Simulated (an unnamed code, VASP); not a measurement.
# Two plane-wave programs on LiBr

The input INCAR:

```
PREC = Accurate
ENCUT = 750
EDIFF = 1E-7
ISMEAR = -1
SIGMA = 0.05
LREAL = F
LASPH = T
NELM = 120
ALGO = Normal
ISIF = 3
LWAVE = F
LCHARG = F
GGA = PE
IBRION = 2
NSW = 60
EDIFFG = -0.005
GGA_COMPAT = F
NELMIN = 4
```

The input KPOINTS:

```
Automatic mesh
0
Gamma
  13 13 13
```

POSCAR

```
LiBr
1.0
    0.0000000000      2.4572554004      2.4572554004
    2.4572554004      0.0000000000      2.4572554004
    2.4572554004      2.4572554004      0.0000000000
Li Br
1 1
Direct
    0.0000000000      0.0000000000      0.0000000000
    0.5000000000      0.5000000000      0.5000000000
```

Input for the unnamed code:

```yaml
crystal:
  lattice:
    - [0.0, 2.4572554004, 2.4572554004]
    - [2.4572554004, 0.0, 2.4572554004]
    - [2.4572554004, 2.4572554004, 0.0]
  atoms:
    - { symbol: Li, position: [0.0, 0.0, 0.0] }
    - { symbol: Br, position: [0.5, 0.5, 0.5] }
kpoints:
  mp_grid: { grid: [13, 13, 13] }
scf:
  occupations: { method: fermi_dirac, width: 0.05 }
hamiltonian:
  xc: pbe
  pseudopotentials: { kind: paw }
output:
  forces: true
  stress: true
relax:
  f_tol: 0.005
  max_steps: 40
  cell: {}
```

Alike in both runs: task relaxation of cell and atoms; functional PBE; k mesh 13 × 13 × 13; occupations fermi-dirac, width 0.05 eV; no spin polarisation.

```csv
,VASP,unnamed code
version,VASP 6.6.1,unnamed code
potentials or method,"VASP PAW PBE potentials, release 64 (Li_sv, Br)","PAW with the unnamed code's default frozen-core files, scalar-relativistic"
plane-wave cutoff (eV),750,420
valence electrons in the cell,10,10
```

|  | VASP | unnamed code | unnamed code less VASP |
| --- | --- | --- | --- |
| relaxed volume (Å³/atom) | 20.89 | 20.91 | +0.019 |
| relaxed cell length with the largest relative difference (Å) | 3.895 | 3.896 | +0.0012 |

Noted on VASP's run: the volume moved by over 15 %.

Time and hardware:

- unnamed code: 9.4 s of wall time on 1 thread of an Arm Neoverse V2, started by `dft run input.yaml --threads 1 --pin off --max-ram 2048MiB --backend cpu --events-out ev --progress --plain --runs-dir out`.

Each time is that of a single run on a shared host, so it is rough. The unnamed code's time covers its whole relaxation, of 8 steps. The unnamed code was a development build. These times show the scale of the cost.
